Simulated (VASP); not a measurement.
Input of a VASP 6.6.1 run:

INCAR

```
ALGO = Normal
EDIFF = 1E-6
ENCUT = 520
GGA = CA
GGA_COMPAT = False
ISIF = 2
ISMEAR = -1
ISPIN = 2
LASPH = True
LCHARG = False
LORBIT = 11
LREAL = Auto
LWAVE = False
MAGMOM = 0 0 0 0 0 0 0 0 0 0 0 0 0 0 0 0.07 0.36 0.02 0 0.07 0.12 0 0.01 0 0.11 0.01 0.02 0 0.01 0 0 0
NBANDS = 94
NELM = 200
NUPDOWN = 1.0
PREC = Accurate
SIGMA = 0.01
```

Contents of KPOINTS:

```
Automatic mesh
0
Gamma
  1 1 1
  0.25 0.25 0.25
```

Contents of POSCAR:

```
Al15CdN16
1.0
    6.2595139128      0.0000000578      0.0000000000
   -3.1297570064      5.4208980350      0.0000000000
    0.0000000000      0.0000000000     10.0348065929
Al Cd N
15 1 16
Direct
    0.3361709187      0.1657144358      0.2421363035
    0.3392734681      0.1638632994      0.7554199950
    0.1697684372      0.3339953231      0.9969943275
    0.3368802201      0.6710656018      0.2445895493
    0.1641512685      0.8306063841      0.5011003703
    0.3386022718      0.6698226147      0.7551123373
    0.1667236956      0.8325773240      1.0000423859
    0.8318668263      0.1657837245      0.2446348900
    0.6717721931      0.3381717263      0.5008399937
    0.8336478519      0.1648911953      0.7548910443
    0.6702620562      0.3363922615      1.0000067360
    0.8346967157      0.6677306023      0.2492394181
    0.6661919671      0.8373052094      0.4992976538
    0.8356941872      0.6674203391      0.7495898946
    0.6697875587      0.8334444819      1.0000299819
    0.1629460287      0.3398851647      0.5054339715
    0.3502214032      0.1516736443      0.4309160452
    0.1698073858      0.3330299735      0.1884221022
    0.3369481471      0.1660214832      0.9434595753
    0.1730045966      0.3309238902      0.7172620575
    0.3513760519      0.7052300611      0.4294319679
    0.1653169486      0.8306400404      0.1869861683
    0.3362914508      0.6719790453      0.9431357884
    0.1709764017      0.8316150330      0.6901875043
    0.7984965359      0.1519490770      0.4293379558
    0.6713488258      0.3364912555      0.1870784445
    0.8316550947      0.1674176381      0.9430938065
    0.6715278315      0.3321016215      0.6900889077
    0.8322762083      0.6701362201      0.4399636322
    0.6711807093      0.8314417921      0.1867999302
    0.8342624790      0.6686277052      0.9378796075
    0.6699591514      0.8333489514      0.6903245160
```

Potentials or basis: VASP PAW LDA potentials, release 64 (Al, Cd, N).

Launch:

```console
$ cat potpaw_LDA.64/Al/POTCAR potpaw_LDA.64/Cd/POTCAR potpaw_LDA.64/N/POTCAR > POTCAR
$ mpirun -np 1 vasp_std > vasp.out
```

(1) Predict the largest force.

(2) Estimate the pressure.

Answers

(1) 0.523 eV/Å.

(2) -2.4 GPa.

Caveat: the k points lie up to 0.58 Å⁻¹ apart; the total moment is fixed, so each spin has its own Fermi level and the state may be an excited one.

The LDA single point behind this (32 atoms in its input) took 23 min on one MPI rank of AMD EPYC (Zen 3). The host was shared with other jobs.
